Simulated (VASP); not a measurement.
# CuSi16C16 (a cell with a defect) in VASP: notebook, part 2 of 2

VASP 6.6.1. Earlier steps stand in the parts before.

## Step 4: Single point, PBE

INCAR reads:

```
SYSTEM = CuSi16C16
PREC = Accurate
ENCUT = 520
EDIFF = 1E-6
ISMEAR = -1
SIGMA = 0.01
LREAL = Auto
LASPH = .TRUE.
NELM = 120
ALGO = Normal
ISIF = 2
LWAVE = .FALSE.
LCHARG = .FALSE.
GGA = PE
NELECT = 138.0
NBANDS = 92
GGA_COMPAT = .FALSE.
```

KPOINTS reads:

```
Automatic mesh
0
G
  1 1 1
  0 0 0
```

POSCAR reads:

```
CuSi16C16
1.0
    6.1879230296      0.0000000560      0.0000000000
   -3.0939615633      5.3588985123      0.0000000000
    0.0000000000      0.0000000000     10.1287833600
Si C Cu
16 16 1
Direct
    0.3364653424      0.1630818642      0.9480238449
    0.1660967697      0.3335641763      0.4392705375
   -0.0104437684     -0.0195699234      0.6808485017
   -0.0007007763     -0.0000948139      0.1925434895
    0.3365349102      0.6744666777      0.9480634969
    0.1678890937      0.8344826869      0.4379375786
   -0.0103951396      0.5102462621      0.6807846162
   -0.0006508133      0.5004160545      0.1925424946
    0.8253368918      0.1631464328      0.9480116268
    0.6652865927      0.3319089016      0.4378779367
    0.4995799691      0.0003850747      0.6877121701
    0.4994943995      0.0002851700      0.1945559393
    0.8327489629      0.6668682673      0.9434277500
    0.6652677565      0.8344607789      0.4379121824
    0.5193183851      0.5102293742      0.6807399662
    0.4996731007      0.5003652260      0.1925366346
    0.3395350074      0.1600578227      0.7481191673
    0.1660540150      0.3335087081      0.2512374234
   -0.0013181549     -0.0012887196      0.4981866578
   -0.0012155715     -0.0011194261      0.0035425857
    0.3396405731      0.6806786536      0.7480054242
    0.1663516990      0.8336846548      0.2507462252
   -0.0013186075      0.5010375475      0.4981500298
   -0.0011548708      0.5009018311      0.0035228516
    0.8193623356      0.1601772817      0.7481769574
    0.6660736478      0.3335020408      0.2507042528
    0.4995084876      0.0003184822      0.5008470058
    0.4994914411      0.0002718914      0.0077839109
    0.8327453620      0.6668699694      0.7524101619
    0.6660152914      0.8336252256      0.2507231079
    0.5009899323      0.5010228455      0.4981330579
    0.5006505303      0.5008457405      0.0035001784
    0.1663715648      0.3338415839      0.7957493792
```

Potentials or basis: VASP PAW PBE potentials, release 64 (Si, C, Cu).

Launch:

```bash
$ cat potpaw_PBE.64/Si/POTCAR potpaw_PBE.64/C/POTCAR potpaw_PBE.64/Cu/POTCAR > POTCAR
$ mpirun -np 1 vasp_gam > vasp.out
```

OUTCAR:

```text
SYSTEM = CuSi16C16
   PREC = Accurate
   ENCUT = 520
   EDIFF = 1E-6
   ISMEAR = -1
   LREAL = Auto
   LASPH = .TRUE.
   NELM = 120
   ISIF = 2
   GGA = PE
   NELECT = 138.0

 ion  position               nearest neighbor table
   1  0.336  0.163  0.948-  28 1.85  20 1.90  32 1.90  17 2.03  33 2.39   5 3.02   9 3.02  12 3.05
                             4 3.07  16 3.07  13 3.09  13 3.09
   2  0.166  0.334  0.439-  19 1.89  31 1.89  23 1.89  18 1.90  16 3.07   8 3.07   4 3.07  15 3.09
                             7 3.09   3 3.09  14 3.09   6 3.09  10 3.09  10 3.09   6 3.09  14 3.09
   3  0.990  0.980  0.681-  29 1.83  19 1.85  17 2.00  25 2.00  33 2.22   7 2.91  15 2.91   6 3.01
                            14 3.01   2 3.09  11 3.10  11 3.10  13 3.15
   4  0.999  1.000  0.193-  30 1.88  22 1.88  18 1.88  20 1.91  14 3.06   6 3.06   1 3.07   9 3.07
                             2 3.07  13 3.09   8 3.09  16 3.09  12 3.09  12 3.09  16 3.10   8 3.10
   5  0.337  0.674  0.948-  28 1.85  24 1.90  32 1.90  21 2.03  33 2.39   1 3.02   9 3.02  12 3.05
                             8 3.07  16 3.07  13 3.09  13 3.09
   6  0.168  0.834  0.438-  27 1.89  23 1.89  19 1.89  22 1.90   7 3.01   3 3.01  12 3.04   4 3.06
                             8 3.06  14 3.08  10 3.08  11 3.09   2 3.09   2 3.09  10 3.11  14 3.11
   7  0.990  0.510  0.681-  29 1.83  23 1.85  21 2.00  25 2.00  33 2.22   3 2.91  15 2.91   6 3.01
                            10 3.01   2 3.09  11 3.10  11 3.10  13 3.15
   8  0.999  0.500  0.193-  26 1.88  22 1.88  18 1.88  24 1.91  10 3.06   6 3.06   5 3.07   9 3.07
                             2 3.07  13 3.09   4 3.09  16 3.09  12 3.09  12 3.09  16 3.10   4 3.10
   9  0.825  0.163  0.948-  28 1.85  20 1.90  24 1.90  25 2.02  33 2.39   5 3.02   1 3.02  12 3.05
[... 19 lines left out ...]
  21  0.340  0.681  0.748-  11 1.82  33 1.92   7 2.00  15 2.00   5 2.03
  22  0.166  0.834  0.251-  12 1.87   8 1.88   4 1.88   6 1.90
  23  0.999  0.501  0.498-   7 1.85  10 1.89   6 1.89   2 1.89
  24  0.999  0.501  0.004-  13 1.88   5 1.90   9 1.90   8 1.91
  25  0.819  0.160  0.748-  11 1.82  33 1.92   3 2.00   7 2.00   9 2.02
  26  0.666  0.334  0.251-  12 1.87  16 1.88   8 1.88  10 1.90
  27  0.500  0.000  0.501-   6 1.89  10 1.89  14 1.89  11 1.89
  28  0.499  0.000  0.008-   5 1.85   1 1.85   9 1.85  12 1.89
  29  0.833  0.667  0.752-  15 1.83   7 1.83   3 1.83  13 1.93
  30  0.666  0.834  0.251-  12 1.87  16 1.88   4 1.88  14 1.90
  31  0.501  0.501  0.498-  15 1.85  10 1.89  14 1.89   2 1.89
  32  0.501  0.501  0.004-  13 1.88   5 1.90   1 1.90  16 1.91
  33  0.166  0.334  0.796-  21 1.92  17 1.92  25 1.92  15 2.22   7 2.22   3 2.22   5 2.39   1 2.39
                             9 2.39

[... 210 lines left out ...]
   NGX = 23   NGY = 23   NGZ = 37

 number of electron     137.9999999 magnetization

 Free energy of the ion-electron system (eV)
  ---------------------------------------------------
  ext. energy  EPLUGINS =         0.00000000
  ---------------------------------------------------
  free energy    TOTEN  =      -229.19898780 eV

  energy without entropy =     -229.19898780  energy(sigma->0) =     -229.19898780

 E-fermi :   9.0109     XC(G=0): -11.3938

 val. band max:        8.7099847014   @ k =   0.0000   0.0000   0.0000
 cond. band min:      10.0930857746   @ k =   0.0000   0.0000   0.0000
 fundamental gap:      1.3831010732
 Fermi energy:         9.0108958048

 k-point     1 :       0.0000    0.0000    0.0000
  band No.  band energies     occupation
      1      -7.0317      2.00000
      2      -5.8201      2.00000
      3      -5.7625      2.00000
      4      -3.6354      2.00000
      5      -3.5798      2.00000
      6      -3.5794      2.00000
[... 73 lines left out ...]
     80      13.0026      0.00000
     81      13.0034      0.00000
 [bands above 81 left out]

------------------------ aborting loop because EDIFF is reached ----------------------------------------

  FORCE on cell =-STRESS in cart. coord.  units (eV):
  Direction    XX          YY          ZZ          XY          YZ          ZX
  --------------------------------------------------------------------------------------
  -------------------------------------------------------------------------------------
  Total       20.9032305     20.9417304    -12.8983691     -0.0029095     -0.0131254     -0.0159250
  in kB       99.7117349     99.8953855    -61.5272725     -0.0138787     -0.0626102     -0.0759649
  external PRESSURE =      46.0266160 kB  Pullay stress =       0.0000000 kB

 VOLUME and BASIS-vectors are now :
 -----------------------------------------------------------------------------
  energy-cutoff  :      520.00
  volume of cell :      335.88
      direct lattice vectors                 reciprocal lattice vectors
     6.187923030  0.000000056  0.000000000     0.161605112  0.093302757  0.000000000
    -3.093961563  5.358898512  0.000000000    -0.000000002  0.186605511  0.000000000
     0.000000000  0.000000000 10.128783360     0.000000000  0.000000000  0.098728541

 POSITION                                       TOTAL-FORCE (eV/Angst)
 -----------------------------------------------------------------------------------
      1.57745      0.87394      9.60233         0.000826      0.003474     -0.004126
     -0.00424      1.78754      4.44928        -0.000039      0.000395      0.001304
      3.08988      5.25403      6.89617         0.002315      0.001299      0.008720
      3.08992      5.35839      1.95023        -0.000754      0.006741      0.000977
     -0.00432      3.61440      9.60273         0.001487     -0.001351     -0.008503
     -1.54297      4.47191      4.43577        -0.002623     -0.001992      0.001646
[... 25 lines left out ...]
      1.54839      2.68398      0.03545        -0.003658     -0.006349     -0.010033
     -0.00340      1.78902      8.05997        -0.002151     -0.000928      0.042223
 -----------------------------------------------------------------------------------
    total drift:                                0.023585     -0.006566      0.027895

  FREE ENERGIE OF THE ION-ELECTRON SYSTEM (eV)
  ---------------------------------------------------
  free  energy   TOTEN  =      -229.1989877983 eV

  energy  without entropy=     -229.1989877983  energy(sigma->0) =     -229.19898780
```

OSZICAR:

```text
N       E                     dE             d eps       ncg     rms          rms(c)
DAV:   1     0.137548540068E+04    0.13755E+04   -0.66377E+04   184   0.154E+03
DAV:   2     0.484800240908E+02   -0.13270E+04   -0.11710E+04   220   0.371E+02
DAV:   3    -0.240519815585E+03   -0.28900E+03   -0.25480E+03   248   0.143E+02
DAV:   4    -0.268911847243E+03   -0.28392E+02   -0.28113E+02   288   0.506E+01
DAV:   5    -0.269284043649E+03   -0.37220E+00   -0.36976E+00   224   0.552E+00    0.440E+01
DAV:   6    -0.242160060516E+03    0.27124E+02   -0.25153E+02   272   0.189E+02    0.274E+01
DAV:   7    -0.228459623716E+03    0.13700E+02   -0.13657E+02   272   0.919E+01    0.120E+01
DAV:   8    -0.229388704712E+03   -0.92908E+00   -0.15191E+01   288   0.376E+01    0.717E+00
DAV:   9    -0.229672577329E+03   -0.28387E+00   -0.63248E+00   256   0.560E+01    0.498E+00
DAV:  10    -0.229153595512E+03    0.51898E+00   -0.23453E+00   256   0.377E+01    0.537E-01
DAV:  11    -0.229210880038E+03   -0.57285E-01   -0.53704E-01   288   0.268E+00    0.977E-01
DAV:  12    -0.229198785704E+03    0.12094E-01   -0.29822E-02   280   0.338E+00    0.441E-01
DAV:  13    -0.229199209887E+03   -0.42418E-03   -0.12301E-02   288   0.918E-01    0.136E-01
DAV:  14    -0.229198943290E+03    0.26660E-03   -0.14291E-03   288   0.513E-01    0.446E-02
DAV:  15    -0.229199000077E+03   -0.56787E-04   -0.31133E-04   272   0.953E-02    0.357E-02
DAV:  16    -0.229198985486E+03    0.14590E-04   -0.42107E-05   280   0.147E-01    0.128E-02
DAV:  17    -0.229198987959E+03   -0.24725E-05   -0.18693E-05   288   0.519E-02    0.387E-03
DAV:  18    -0.229198987798E+03    0.16053E-06   -0.32617E-06   192   0.989E-03
   1 F= -.22919899E+03 E0= -.22919899E+03  d E =-.140289E-12
```

stdout:

```text
POSCAR found type information on POSCAR SiC Cu
 POSCAR found :  3 types and      33 ions
 scaLAPACK will be used
 LDA part: xc-table for (Slater+PW92), standard interpolation
 POSCAR, INCAR and KPOINTS ok, starting setup
 FFT: planning ... GRIDC
 FFT: planning ... GRID_SOFT
 FFT: planning ... GRID
 WAVECAR not read
 entering main loop
 the old and the new charge density differ
 old charge density:   139.00000 new  138.00000
    0.440E+01
```

Wall time 2.6 min (1 thread of Intel Xeon 8481C, shared host); peak memory 0.4 GiB.

What came out:

| Item | Value |
| --- | --- |
| Free energy | -229.1990 eV |
| Largest force | 0.042 eV/Å |

Forces on the atoms (eV/Å):
```
Si   0.001  0.003 -0.004
Si   0.000  0.000  0.001
Si   0.002  0.001  0.009
Si  -0.001  0.007  0.001
Si   0.001 -0.001 -0.009
Si  -0.003 -0.002  0.002
Si   0.002  0.000  0.010
Si   0.004 -0.004  0.000
Si   0.000  0.002 -0.003
Si   0.001  0.000  0.003
Si   0.001  0.000  0.015
Si  -0.001  0.001  0.001
Si  -0.003 -0.002 -0.001
Si   0.000  0.001  0.002
Si  -0.002 -0.001  0.014
Si  -0.003 -0.003 -0.001
C    0.024 -0.013 -0.008
C    0.004  0.001 -0.004
C    0.003  0.008  0.003
C    0.001  0.009 -0.016
C   -0.001  0.028 -0.006
C   -0.003  0.000 -0.004
C    0.007 -0.006 -0.002
C    0.003 -0.002 -0.016
C   -0.034 -0.017 -0.010
C    0.001 -0.001 -0.005
C    0.004  0.002 -0.004
C   -0.002  0.002  0.013
C    0.001  0.000 -0.013
C    0.004  0.001 -0.003
C   -0.005 -0.007  0.002
C   -0.004 -0.006 -0.010
Cu  -0.002 -0.001  0.042
```

Levels at points of the mesh, in eV from the Fermi level:
| k point | band 67 | band 68 | band 69 | band 70 | band 71 | band 72 |
| --- | --- | --- | --- | --- | --- | --- |
| (0.00, 0.00, 0.00) | -0.30 | -0.30 | -0.30 | 1.08 | 1.64 | 1.64 |

Caveat: the k points lie up to 1.17 Å⁻¹ apart, too coarse for converged energies, forces and pressures; the cell carries a net charge on a neutralising background, which shifts energy and pressure; the cell is charged against a uniform background, so pressure and absolute levels hang on convention.
